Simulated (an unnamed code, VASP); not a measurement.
# KCl: VASP beside the unnamed code

```xyz
2
Lattice="0.0000 3.1561 3.0614 3.1561 0.0000 3.0614 3.1561 3.1561 0.0000" Properties=species:S:1:pos:R:3 pbc="T T T"
K     0.0000    0.0000    0.0000
Cl    3.1561    3.1561    3.0614
```

Change from the starting cell: zz strain of -3 %, PAW files.

Alike in both runs: task electric field gradients; functional LDA; k mesh 7 × 7 × 7; occupations fermi-dirac, width 0.03 eV; no spin polarisation.

|  | VASP | unnamed code |
| --- | --- | --- |
| version | VASP 6.6.1 | unnamed code |
| potentials or method | VASP PAW LDA potentials, release 64 (K_sv, Cl) | PAW with the unnamed code's default frozen-core files, scalar-relativistic |
| plane-wave cutoff (eV) | 520 | 420 |
| valence electrons in the cell | 16 | 16 |

|  | VASP | unnamed code | unnamed code less VASP |
| --- | --- | --- | --- |
| gap on the k mesh at the Fermi level (eV) | 4.80 | 4.79 | -0.004 |
| pressure (GPa) | -1.5 | -1.6 | -0.05 |
| traceless stress, the component that is largest in VASP (GPa) | 0.73 | 0.71 | -0.022 |
| size of Vzz on the site where it differs most (V/Å²) | 6.3 | 6.1 | -0.14 |

LDA's correlation is that of Perdew and Zunger in VASP and of Perdew and Wang (1992) in the unnamed code.

Time and hardware:

- unnamed code: 4.3 s of wall time on 1 thread of an Arm Neoverse N1, started by `dft run input.yaml --threads 1 --pin off --max-ram 3072MiB --backend cpu --events-out ev --progress --plain --runs-dir out`.

Each run was timed once on a host shared with other jobs, which can slow it. A time includes anything else that the run computed. The unnamed code was a development build. These times show the scale of the cost.
